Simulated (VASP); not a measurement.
Wanted: the native input for a VASP 6.6.1 run.

* Task: single point
* Functional: PBEsol
* Potentials or basis: VASP PAW PBE potentials, release 64 (Ta_pv, V_sv, N)
* Cutoff: 520 eV
* k mesh: 9 × 9 × 6
* Occupations: fermi-dirac, width 0.05 eV
* Spin: no spin polarisation
* Dipole correction: no
* Further INCAR settings: ALGO = Normal; EDIFF = 1e-06; NBANDS = 25

The structure of TaVN2 lies in POSCAR:

```
TaVN2
1.0
    3.0498670000      0.0000000000      0.0000000000
    0.0000000000      3.0498670000      0.0000000000
    0.0000000000      0.0000000000      4.2960620000
Ta V N
1 1 2
Direct
    0.0000000000      0.0000000000      0.0000000000
    0.5000000000      0.5000000000      0.5000000000
    0.5000000000      0.5000000000      0.0000000000
    0.0000000000      0.0000000000      0.5000000000
```

One way to write it, as run:

INCAR

```
ALGO     = Normal         # electronic algorithm
EDIFF    = 1E-6           # SCF threshold, eV
ENCUT    = 520            # plane-wave cutoff, eV
GGA      = PS             # functional
ISIF     = 2              # what is computed and relaxed
ISMEAR   = -1             # smearing method
LASPH    = T              # aspherical terms in the spheres
LCHARG   = F              # write CHGCAR
LREAL    = F              # projectors in reciprocal space
LWAVE    = F              # write WAVECAR
NBANDS   = 25             # bands
NELM     = 100            # most SCF steps
PREC     = Accurate       # precision mode
SIGMA    = 0.05           # smearing width, eV
```

KPOINTS

```
k-points
0
Gamma
  9 9 6
```

Potentials or basis: VASP PAW PBE potentials, release 64 (Ta_pv, V_sv, N).

Launch:

```sh
$ cat potpaw_PBE.64/Ta_pv/POTCAR potpaw_PBE.64/V_sv/POTCAR potpaw_PBE.64/N/POTCAR > POTCAR
$ mpirun -np 1 vasp_std > vasp.out
```

Results of the run:

- Pressure: -11.8 GPa
- Band gap on the k mesh: zero (bands 17 and 18 overlap by 2.18 eV)

Caveat: the cell stands under tension; the PAW data sets were made with another functional, which shifts forces and pressure a little; spin-orbit coupling is left out, which moves the levels of the heavy elements; the run has no spin polarisation.

Run time: 100 s on 1 thread of Intel Xeon 8259CL, on a shared host, peak memory 0.2 GiB.
